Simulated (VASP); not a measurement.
# Li3Mn (P6_3/mmc) in VASP: notebook, part 2 of 2

VASP 6.6.1.

## Step 3: Single point, PBE, collinear spin, ferromagnetic start

This run uses another cell than the first one, of 17.29 Å³/atom.

Input file INCAR:

```
SYSTEM = Li3Mn
ALGO = Normal ; EDIFF = 1E-6
ENCUT = 520 ; GGA = PE
ISIF = 2 ; ISMEAR = 0
ISPIN = 2 ; LASPH = .True.
LCHARG = .True. ; LELF = .True.
LMAXMIX = 4 ; LORBIT = 11
LREAL = .False. ; LVHAR = .True.
LWAVE = .False. ; MAGMOM = 0 0 0 0 0 0 3.85 3.85
NBANDS = 36 ; NELM = 150
PREC = Accurate ; SIGMA = 0.1
```

Input file KPOINTS:

```
k-points
0
Gamma
  6 6 4
  0 0 0
```

Input file POSCAR:

```
Li3Mn
1.0
    5.7968157504      0.0000000000      0.0000000000
   -2.8984078752      5.0201897009      0.0000000000
    0.0000000000      0.0000000000      4.7540081817
Li Mn
6 2
Direct
    0.8291194756      0.6582389513      0.2500000000
    0.1708805244      0.8291194756      0.7500000000
    0.3417610487      0.1708805244      0.2500000000
    0.1708805244      0.3417610487      0.7500000000
    0.8291194756      0.1708805244      0.2500000000
    0.6582389513      0.8291194756      0.7500000000
    0.3333333333      0.6666666667      0.2500000000
    0.6666666667      0.3333333333      0.7500000000
```

Potentials or basis: VASP PAW PBE potentials, release 64 (Li_sv, Mn_pv).

The run is started by

```sh
$ cat potpaw_PBE.64/Li_sv/POTCAR potpaw_PBE.64/Mn_pv/POTCAR > POTCAR
$ mpirun -np 1 vasp_std > vasp.out
```

OUTCAR:

```text
SYSTEM = Li3Mn
   EDIFF = 1E-6
   ENCUT = 520
   GGA = PE
   ISIF = 2
   ISMEAR = 0
   ISPIN = 2
   LASPH = .True.
   LORBIT = 11
   LREAL = .False.
   NELM = 150
   PREC = Accurate

 ion  position               nearest neighbor table
   1  0.829  0.658  0.250-   8 2.88   8 2.88
   2  0.171  0.829  0.750-   7 2.88   7 2.88
   3  0.342  0.171  0.250-   8 2.88   8 2.88
   4  0.171  0.342  0.750-   7 2.88   7 2.88
   5  0.829  0.171  0.250-   8 2.88   8 2.88
   6  0.658  0.829  0.750-   7 2.88   7 2.88
   7  0.333  0.667  0.250-   2 2.88   2 2.88   4 2.88   4 2.88   6 2.88   6 2.88
   8  0.667  0.333  0.750-   5 2.88   5 2.88   1 2.88   1 2.88   3 2.88   3 2.88

  LATTYP: Found a hexagonal cell.
 ALAT       =     5.7968157504
 C/A-ratio  =     0.8201068287

  Lattice vectors:

 A1 = (   5.7968157504,   0.0000000000,   0.0000000000)
 A2 = (  -2.8984078752,   5.0201897009,   0.0000000000)
 A3 = (   0.0000000000,   0.0000000000,   4.7540081817)

Analysis of symmetry for initial positions (statically):
=====================================================================
 Subroutine PRICEL returns:
 Original cell was already a primitive cell.

 Routine SETGRP: Setting up the symmetry group for a
 hexagonal supercell.

 Subroutine GETGRP returns: Found 24 space group operations
 (whereof 12 operations were pure point group operations)
 out of a pool of 24 trial point group operations.

The static configuration has the point symmetry D_3d.
 The point group associated with its full space group is D_6h.

Analysis of symmetry for dynamics (positions and initial velocities):
=====================================================================
 Subroutine PRICEL returns:
 Original cell was already a primitive cell.

 Routine SETGRP: Setting up the symmetry group for a
 hexagonal supercell.

 Subroutine GETGRP returns: Found 24 space group operations
 (whereof 12 operations were pure point group operations)
 out of a pool of 24 trial point group operations.

The dynamic configuration has the point symmetry D_3d.
 The point group associated with its full space group is D_6h.

Analysis of structural, dynamic, and magnetic symmetry:
=====================================================================
 Subroutine PRICEL returns:
 Original cell was already a primitive cell.

 Routine SETGRP: Setting up the symmetry group for a
 hexagonal supercell.

 Subroutine GETGRP returns: Found 24 space group operations
 (whereof 12 operations were pure point group operations)
 out of a pool of 24 trial point group operations.

The overall configuration has the point symmetry D_3d.
 The point group associated with its full space group is D_6h.

 Subroutine INISYM returns: Found 24 space group operations
 (whereof 12 operations are pure point group operations),
 and found     1 'primitive' translations

----------------------------------------------------------------------------------------

                                     Primitive cell

  volume of cell :     138.3469

[... 103 lines left out ...]
   ISYM   =      2    0-nonsym 1-usesym 2-fastsym
   POTIM  = 0.5000    time-step for ionic-motion
   TEBEG  =    0.0;   TEEND  =   0.0 temperature during run
   PSTRESS=    0.0 pullay stress
   NELECT =      44.0000    total number of electrons
   NUPDOWN=      -1.0000    fix difference up-down
   EMIN   =  10.00;   EMAX   =-10.00  energy-range for DOS
   EFERMI =   0.00;   METHOD = LEGACY
   ISMEAR =     0;   SIGMA  =   0.10  broadening in eV -4-tet -1-fermi 0-gaus
   EFERMI_NEDOS =   21; number of points for ismear=-14 and -15
   IALGO  =     38    algorithm
   IMIX   =      4    mixing-type and parameters
     AMIX     =   0.40;   BMIX     =  1.00
     AMIX_MAG =   1.60;   BMIX_MAG =  1.00
  volume/ion in A,a.u.               =      17.29       116.70
  Fermi-wavevector in a.u.,A,eV,Ry     =   1.117470  2.111712 16.990128  1.248739
  Thomas-Fermi vector in A             =   2.254093
   LORBIT       =     11    0 simple, 1 ext, 2 COOP (PROOUT), +10 PAW based schemes
   GGA     = PE    functional components
   LHFCALC =     F    Hartree Fock is set to
   AEXX    =    0.0000 exact exchange contribution
   IVDW    =     0    specifies the selected vdW correction
   LEPSILON=     F    determine dielectric tensor
   LRPA    =     F    only Hartree local field effects (RPA)
 spin polarized calculation
 Gauss-broadening in eV      SIGMA  =   0.10
  energy-cutoff  :      520.00
  volume of cell :      138.35
 maximum number of plane-waves:      3762
 NGX is ok and might be reduce to    48
   NGX = 21   NGY = 21   NGZ = 17

 number of electron      43.9999986 magnetization       7.9738184

 Free energy of the ion-electron system (eV)
  ---------------------------------------------------
  ext. energy  EPLUGINS =         0.00000000
  ---------------------------------------------------
  free energy    TOTEN  =       -26.94904692 eV

  energy without entropy =      -26.92565502  energy(sigma->0) =      -26.93735097

 E-fermi :   2.2189     XC(G=0):  -8.4379

 val. band max:        2.2106235376   @ k =   0.3333   0.0000   0.2500
 cond. band min:       2.2219886042   @ k =   0.1667   0.1667   0.2500
 fundamental gap:      0.0113650665
 Fermi energy:         2.2189008221

 spin component 1

 k-point     1 :       0.0000    0.0000    0.0000
  band No.  band energies     occupation
      1     -48.1178      1.00000
      2     -48.1177      1.00000
      3     -48.1171      1.00000
      4     -48.1171      1.00000
      5     -48.0378      1.00000
      6     -48.0372      1.00000
[... 766 lines left out ...]
     33       9.1852      0.00000
     34       9.1852      0.00000
 Fermi energy:         2.2189008221

 spin component 2

 k-point     1 :       0.0000    0.0000    0.0000
  band No.  band energies     occupation
      1     -43.8996      1.00000
      2     -43.8996      1.00000
      3     -43.8986      1.00000
      4     -43.8986      1.00000
      5     -43.8820      1.00000
      6     -43.8811      1.00000
[... 766 lines left out ...]
     33       9.4867      0.00000
     34       9.4867      0.00000
 [bands above 34 left out]

------------------------ aborting loop because EDIFF is reached ----------------------------------------

  FORCE on cell =-STRESS in cart. coord.  units (eV):
  Direction    XX          YY          ZZ          XY          YZ          ZX
  --------------------------------------------------------------------------------------
  -------------------------------------------------------------------------------------
  Total        0.0427933      0.0427933      0.0812193      0.0000000      0.0000000      0.0000000
  in kB        0.4955838      0.4955838      0.9405899      0.0000000      0.0000000      0.0000000
  external PRESSURE =       0.6439192 kB  Pullay stress =       0.0000000 kB

 VOLUME and BASIS-vectors are now :
 -----------------------------------------------------------------------------
  energy-cutoff  :      520.00
  volume of cell :      138.35
      direct lattice vectors                 reciprocal lattice vectors
     5.796815750  0.000000000  0.000000000     0.172508502  0.099597830  0.000000000
    -2.898407875  5.020189701  0.000000000     0.000000000  0.199195660  0.000000000
     0.000000000  0.000000000  4.754008182     0.000000000  0.000000000  0.210348818

 POSITION                                       TOTAL-FORCE (eV/Angst)
 -----------------------------------------------------------------------------------
      2.89841      3.30448      1.18850         0.000000     -0.002406      0.000000
     -1.41256      4.16234      3.56551         0.002084     -0.001203      0.000000
      1.48584      0.85785      1.18850         0.002084      0.001203     -0.000000
      0.00000      1.71571      3.56551         0.000000      0.002406     -0.000000
      4.31097      0.85785      1.18850        -0.002084      0.001203      0.000000
      1.41256      4.16234      3.56551        -0.002084     -0.001203      0.000000
     -0.00000      3.34679      1.18850         0.000000      0.000000     -0.000000
      2.89841      1.67340      3.56551        -0.000000      0.000000      0.000000
 -----------------------------------------------------------------------------------
    total drift:                               -0.000000      0.000000      0.000000

  FREE ENERGIE OF THE ION-ELECTRON SYSTEM (eV)
  ---------------------------------------------------
  free  energy   TOTEN  =       -26.9490469173 eV

  energy  without entropy=      -26.9256550189  energy(sigma->0) =      -26.93735097

 total charge

# of ion       s       p       d       tot
------------------------------------------
    1        2.038   0.056   0.000   2.094
    2        2.038   0.056   0.000   2.094
    3        2.038   0.056   0.000   2.094
    4        2.038   0.056   0.000   2.094
    5        2.038   0.056   0.000   2.094
    6        2.038   0.056   0.000   2.094
    7        0.340   6.127   4.877  11.344
    8        0.340   6.127   4.877  11.344
--------------------------------------------------
tot         12.906  12.591   9.754  35.251

 magnetization (x)

# of ion       s       p       d       tot
------------------------------------------
    1       -0.006  -0.009   0.000  -0.014
    2       -0.006  -0.009   0.000  -0.014
    3       -0.006  -0.009   0.000  -0.014
    4       -0.006  -0.009   0.000  -0.014
    5       -0.006  -0.009   0.000  -0.014
    6       -0.006  -0.009   0.000  -0.014
    7        0.063   0.011   3.936   4.010
    8        0.063   0.011   3.936   4.010
--------------------------------------------------
tot          0.091  -0.030   7.872   7.933
```

It took 4.8 min on 1 thread of Intel Xeon Platinum 8375C at 2.90GHz (Ice Lake), shared host; peak memory 0.4 GiB.

Results:

```yaml
Free_energy: -26.9490 eV
Band_gap_on_the_k_mesh: zero (filled and empty bands overlap)
Net_moment: 7.97 μB per cell
Site_moments: Li -0.01; Mn +4.01 μB
Valence_electrons_inside_the_program's_atomic_spheres: Li 2.09; Mn 11.34
```

Forces in eV/Å, atoms in the order of the input:
```
Li   0.000 -0.002  0.000
Li   0.002 -0.001  0.000
Li   0.002  0.001  0.000
Li   0.000  0.002  0.000
Li  -0.002  0.001  0.000
Li  -0.002 -0.001  0.000
Mn   0.000  0.000  0.000
Mn   0.000  0.000  0.000
```

Caveat: the cutoff is under 1.25 times the usual one of these potentials, so pressure, stress and relaxed cells hold a basis-set (Pulay) error.
